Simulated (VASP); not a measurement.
# Hf (P6_3/mmc) in VASP: a series of runs

Hf is run at these levels: PBE; tasks: single point, relaxation of cell and atoms.

Everything below comes from runs of VASP 6.6.1. Logs are shortened: lines on timing, memory, paths and dates and some standing lists are left out, and cuts for length are marked.

### Step 1. The cell of the first run

It takes space group P6_3/mmc (No. 194, hexagonal). The conventional cell has a = 3.440 Å, b = 3.440 Å, c = 9.369 Å, α = 90.00°, β = 90.00°, γ = 120.00°. Hf (site symmetry -6m2) has 3 Hf at 1.99 Å within 2.6 Å. Hf (site symmetry -6m2) has 3 Hf at 1.99 Å within 2.6 Å.

### Step 2. Single point, PBE

INCAR

```
SYSTEM = Hf
PREC = Accurate
ENCUT = 520
EDIFF = 1E-7
ISMEAR = 0
SIGMA = 0.1
LREAL = .FALSE.
LASPH = .TRUE.
NELM = 100
ALGO = Fast
ISIF = 2
LWAVE = .FALSE.
LCHARG = .FALSE.
GGA = PE
NBANDS = 28
```

KPOINTS

```
Automatic mesh
0
G
  6 6 2
  0 0 0
```

POSCAR

```
Hf
1.0
    3.4397864804      0.0000000000      0.0000000000
   -1.7198932402      2.9789424756      0.0000000000
    0.0000000000      0.0000000000      9.3685241541
Hf
4
Direct
    0.0000000000      0.0000000000      0.2500000000
    0.0000000000      0.0000000000      0.7500000000
    0.3333333333      0.6666666667      0.7500000000
    0.6666666667      0.3333333333      0.2500000000
```

Potentials or basis: VASP PAW PBE potentials, release 64 (Hf_pv).

Run with:

```bash
$ cat potpaw_PBE.64/Hf_pv/POTCAR > POTCAR
$ mpirun -np 1 vasp_std > vasp.out
```

OUTCAR:

```text
SYSTEM = Hf
   PREC = Accurate
   ENCUT = 520
   EDIFF = 1E-7
   ISMEAR = 0
   LREAL = .FALSE.
   LASPH = .TRUE.
   NELM = 100
   ISIF = 2
   GGA = PE

 ion  position               nearest neighbor table
   1  0.000  0.000  0.250-   4 1.99   4 1.99   4 1.99
   2  0.000  0.000  0.750-   3 1.99   3 1.99   3 1.99
   3  0.333  0.667  0.750-   2 1.99   2 1.99   2 1.99
   4  0.667  0.333  0.250-   1 1.99   1 1.99   1 1.99

  LATTYP: Found a hexagonal cell.
 ALAT       =     3.4397864804
 C/A-ratio  =     2.7235772358

  Lattice vectors:

 A1 = (   3.4397864804,   0.0000000000,   0.0000000000)
 A2 = (  -1.7198932402,   2.9789424756,   0.0000000000)
 A3 = (   0.0000000000,   0.0000000000,   9.3685241541)

Analysis of symmetry for initial positions (statically):
=====================================================================
 Subroutine PRICEL returns:
 Original cell was already a primitive cell.

 Routine SETGRP: Setting up the symmetry group for a
 hexagonal supercell.

 Subroutine GETGRP returns: Found 24 space group operations
 (whereof 12 operations were pure point group operations)
 out of a pool of 24 trial point group operations.

The static configuration has the point symmetry D_3d.
 The point group associated with its full space group is D_6h.

Analysis of symmetry for dynamics (positions and initial velocities):
=====================================================================
 Subroutine PRICEL returns:
 Original cell was already a primitive cell.

 Routine SETGRP: Setting up the symmetry group for a
 hexagonal supercell.

 Subroutine GETGRP returns: Found 24 space group operations
 (whereof 12 operations were pure point group operations)
 out of a pool of 24 trial point group operations.

The dynamic configuration has the point symmetry D_3d.
 The point group associated with its full space group is D_6h.

 Subroutine INISYM returns: Found 24 space group operations
 (whereof 12 operations are pure point group operations),
 and found     1 'primitive' translations

----------------------------------------------------------------------------------------

                                     Primitive cell

  volume of cell :      95.9986

  direct lattice vectors                    reciprocal lattice vectors
     3.439786480  0.000000000  0.000000000     0.290715719  0.167844799  0.000000000
    -1.719893240  2.978942476  0.000000000     0.000000000  0.335689597  0.000000000
     0.000000000  0.000000000  9.368524154     0.000000000  0.000000000  0.106740398

  length of vectors
     3.439786480  3.439786480  9.368524154     0.335689597  0.335689597  0.106740398

  position of ions in fractional coordinates (direct lattice)
     0.000000000  0.000000000  0.250000000
     0.000000000  0.000000000  0.750000000
     0.333333333  0.666666667  0.750000000
     0.666666667  0.333333333  0.250000000

  ion indices of the primitive-cell ions
   primitive index   ion index
                 1           1
                 2           2
                 3           3
                 4           4

----------------------------------------------------------------------------------------

 KPOINTS: Automatic mesh

Automatic generation of k-mesh.
 Grid dimensions read from file:
 generate k-points for:    6    6    2

 Generating k-lattice:

  Cartesian coordinates                     Fractional coordinates (reciprocal lattice)
     0.048452620  0.027974133  0.000000000     0.166666667  0.000000000  0.000000000
     0.000000000  0.055948266  0.000000000     0.000000000  0.166666667  0.000000000
     0.000000000  0.000000000  0.053370199     0.000000000  0.000000000  0.500000000

  Length of vectors
     0.055948266  0.055948266  0.053370199

  Shift w.r.t. Gamma in fractional coordinates (k-lattice)
     0.000000000  0.000000000  0.000000000

 Subroutine IBZKPT returns following result:
 ===========================================

 Found     14 irreducible k-points:

 Following reciprocal coordinates:
            Coordinates               Weight
  0.000000  0.000000  0.000000      1.000000
  0.166667  0.000000  0.000000      6.000000
  0.333333  0.000000  0.000000      6.000000
  0.500000  0.000000  0.000000      3.000000
  0.166667  0.166667  0.000000      6.000000
  0.333333  0.166667  0.000000     12.000000
  0.333333  0.333333  0.000000      2.000000
  0.000000  0.000000  0.500000      1.000000
  0.166667  0.000000  0.500000      6.000000
  0.333333  0.000000  0.500000      6.000000
  0.500000  0.000000  0.500000      3.000000
  0.166667  0.166667  0.500000      6.000000
  0.333333  0.166667  0.500000     12.000000
  0.333333  0.333333  0.500000      2.000000
   k-points           NKPTS =     14   k-points in BZ     NKDIM =     14   number of bands    NBANDS=     28
   number of dos      NEDOS =    301   number of ions     NIONS =      4
   total plane-waves  NPLWV =  54880
   dimension x,y,z NGX =    28 NGY =   28 NGZ =   70
   dimension x,y,z NGXF=    56 NGYF=   56 NGZF=  140
   ions per type =               4
   NGX,Y,Z   is equivalent  to a cutoff of  13.53, 13.53, 12.42 a.u.
   NGXF,Y,Z  is equivalent  to a cutoff of  27.06, 27.06, 24.84 a.u.
 SYSTEM =  Hf
   PREC   = accura    normal or accurate (medium, high low for compatibility)
   ISTART =      0    job   : 0-new  1-cont  2-samecut
   ICHARG =      2    charge: 1-file 2-atom 10-const
   ISPIN  =      1    spin polarized calculation?
   LNONCOLLINEAR =      F non collinear calculations
   LSORBIT =      F    spin-orbit coupling
   LASPH  =      T    aspherical Exc in radial PAW
   ENCUT  =  520.0 eV  38.22 Ry    6.18 a.u.   6.40  6.40 17.42*2*pi/ulx,y,z
   NELM   =    100;   NELMIN=  2; NELMDL= -5     # of ELM steps
   EDIFF  = 0.1E-06   stopping-criterion for ELM
   LREAL  =      F    real-space projection
   EDIFFG = 0.1E-05   stopping-criterion for IOM
   NSW    =      0    number of steps for IOM
   IBRION =     -1    ionic relax: 0-MD 1-quasi-New 2-CG
   NFREE  =      0    steps in history (QN), initial steepest desc. (CG)
   ISIF   =      2    stress and relaxation
   ISYM   =      2    0-nonsym 1-usesym 2-fastsym
   POTIM  = 0.5000    time-step for ionic-motion
   TEBEG  =    0.0;   TEEND  =   0.0 temperature during run
   PSTRESS=    0.0 pullay stress
   NELECT =      40.0000    total number of electrons
   NUPDOWN=      -1.0000    fix difference up-down
   EMIN   =  10.00;   EMAX   =-10.00  energy-range for DOS
   EFERMI =   0.00;   METHOD = LEGACY
   ISMEAR =     0;   SIGMA  =   0.10  broadening in eV -4-tet -1-fermi 0-gaus
   EFERMI_NEDOS =   21; number of points for ismear=-14 and -15
   IALGO  =     68    algorithm
   IMIX   =      4    mixing-type and parameters
     AMIX     =   0.40;   BMIX     =  1.00
     AMIX_MAG =   1.60;   BMIX_MAG =  1.00
  volume/ion in A,a.u.               =      24.00       161.96
  Fermi-wavevector in a.u.,A,eV,Ry     =   1.222756  2.310674 20.342518  1.495133
  Thomas-Fermi vector in A             =   2.357892
   LORBIT       =      0    0 simple, 1 ext, 2 COOP (PROOUT), +10 PAW based schemes
   GGA     = PE    functional components
   LHFCALC =     F    Hartree Fock is set to
   AEXX    =    0.0000 exact exchange contribution
   IVDW    =     0    specifies the selected vdW correction
   LEPSILON=     F    determine dielectric tensor
   LRPA    =     F    only Hartree local field effects (RPA)
 non-spin polarized calculation
 RMM-DIIS sequential band-by-band and
 Gauss-broadening in eV      SIGMA  =   0.10
  energy-cutoff  :      520.00
  volume of cell :       96.00
 maximum number of plane-waves:      2619
 NGX is ok and might be reduce to    28

 number of electron      40.0000001 magnetization

 Free energy of the ion-electron system (eV)
  ---------------------------------------------------
  ext. energy  EPLUGINS =         0.00000000
  ---------------------------------------------------
  free energy    TOTEN  =        -4.90681082 eV

  energy without entropy =       -4.83812158  energy(sigma->0) =       -4.87246620

 E-fermi :   2.8766     XC(G=0):  -9.8946

 val. band max:        2.8764282958   @ k =   0.3333   0.1667   0.0000
 cond. band min:       2.8804981838   @ k =   0.3333   0.1667   0.0000
 fundamental gap:      0.0040698880
 Fermi energy:         2.8765794279

 k-point     1 :       0.0000    0.0000    0.0000
  band No.  band energies     occupation
      1     -31.9928      2.00000
      2     -31.9928      2.00000
      3     -31.9927      2.00000
      4     -31.9927      2.00000
      5     -28.4788      2.00000
      6     -28.4728      2.00000
[... 20 lines left out ...]
     27       9.2823      0.00000
     28       9.3640      0.00000

 k-point     2 :       0.1667    0.0000    0.0000
  band No.  band energies     occupation
      1     -32.1764      2.00000
      2     -32.1763      2.00000
      3     -31.6166      2.00000
      4     -31.6164      2.00000
      5     -28.3044      2.00000
      6     -28.2988      2.00000
[... 20 lines left out ...]
     27       9.3783      0.00000
     28       9.4467      0.00000

 k-point     3 :       0.3333    0.0000    0.0000
  band No.  band energies     occupation
      1     -32.5030      2.00000
      2     -32.5028      2.00000
      3     -30.7775      2.00000
      4     -30.7773      2.00000
      5     -27.8411      2.00000
      6     -27.8367      2.00000
[... 20 lines left out ...]
     27       6.7410      0.00000
     28       7.8837      0.00000

 k-point     4 :       0.5000    0.0000    0.0000
  band No.  band energies     occupation
      1     -32.6503      2.00000
      2     -32.6501      2.00000
      3     -30.2947      2.00000
      4     -30.2945      2.00000
      5     -27.4531      2.00000
      6     -27.4507      2.00000
[... 268 lines left out ...]
     27       7.9950      0.00000
     28       7.9951      0.00000

 k-point    13 :       0.3333    0.1667    0.5000
  band No.  band energies     occupation
      1     -32.8435      2.00000
      2     -32.8435      2.00000
      3     -29.7592      2.00000
      4     -29.7592      2.00000
      5     -27.4542      2.00000
      6     -27.4542      2.00000
[... 20 lines left out ...]
     27       6.3830      0.00000
     28       6.3830      0.00000

 k-point    14 :       0.3333    0.3333    0.5000
  band No.  band energies     occupation
      1     -33.0660      2.00000
      2     -33.0660      2.00000
      3     -28.0050      2.00000
      4     -28.0050      2.00000
      5     -27.9918      2.00000
      6     -27.9918      2.00000
[... 20 lines left out ...]
     27       5.5076      0.00000
     28       5.5076      0.00000

------------------------ aborting loop because EDIFF is reached ----------------------------------------

  FORCE on cell =-STRESS in cart. coord.  units (eV):
  Direction    XX          YY          ZZ          XY          YZ          ZX
  --------------------------------------------------------------------------------------
  -------------------------------------------------------------------------------------
  Total       86.4557602     86.4557602     -4.6925939     -0.0000000      0.0000000      0.0000000
  in kB     1442.9116275   1442.9116275    -78.3174914     -0.0000000      0.0000000      0.0000000
  external PRESSURE =     935.8352545 kB  Pullay stress =       0.0000000 kB

 VOLUME and BASIS-vectors are now :
 -----------------------------------------------------------------------------
  energy-cutoff  :      520.00
  volume of cell :       96.00
      direct lattice vectors                 reciprocal lattice vectors
     3.439786480  0.000000000  0.000000000     0.290715719  0.167844799  0.000000000
    -1.719893240  2.978942476  0.000000000     0.000000000  0.335689597  0.000000000
     0.000000000  0.000000000  9.368524154     0.000000000  0.000000000  0.106740398

 POSITION                                       TOTAL-FORCE (eV/Angst)
 -----------------------------------------------------------------------------------
      0.00000      0.00000      2.34213         0.000000     -0.000000      0.000000
      0.00000      0.00000      7.02639        -0.000000      0.000000     -0.000000
     -0.00000      1.98596      7.02639        -0.000000      0.000000     -0.000000
      1.71989      0.99298      2.34213        -0.000000     -0.000000      0.000000
 -----------------------------------------------------------------------------------
    total drift:                                0.000000     -0.000000     -0.000000

  FREE ENERGIE OF THE ION-ELECTRON SYSTEM (eV)
  ---------------------------------------------------
  free  energy   TOTEN  =        -4.9068108219 eV

  energy  without entropy=       -4.8381215777  energy(sigma->0) =       -4.87246620
```

Wall time 27 s (1 thread of Intel Xeon 6975P-C (Granite Rapids), shared host); peak memory 0.22 GiB.

Results:

- Free energy: -4.9068 eV
- Pressure: 93.6 GPa
- Band gap on the k mesh: zero (bands 20 and 21 overlap by 2.21 eV)

Levels at points of the mesh, in eV from the Fermi level:
```
           k point  band 18  band 19  band 20  band 21  band 22  band 23
(0.00, 0.00, 0.00)    -0.70    -0.68    -0.65    -0.65     3.49     3.49
(0.50, 0.00, 0.00)    -1.69    -1.69    -1.67    -0.32     0.41     2.45
(0.00, 0.00, 0.50)    -0.67    -0.67    -0.67     1.75     1.75     3.50
(0.50, 0.00, 0.50)    -1.86    -1.69    -1.69     0.26     0.26     1.98
```

Caveat: atoms lie so close that the PAW spheres overlap strongly, which falsifies energies and pressures; the stress differs along the axes, from -8 to 144 GPa; spin-orbit coupling is left out, which moves the levels of the heavy elements.

(Part 1 of 2 ends here.)

The gap in the log of VASP goes by the Fermi energy; the results here count the filled bands.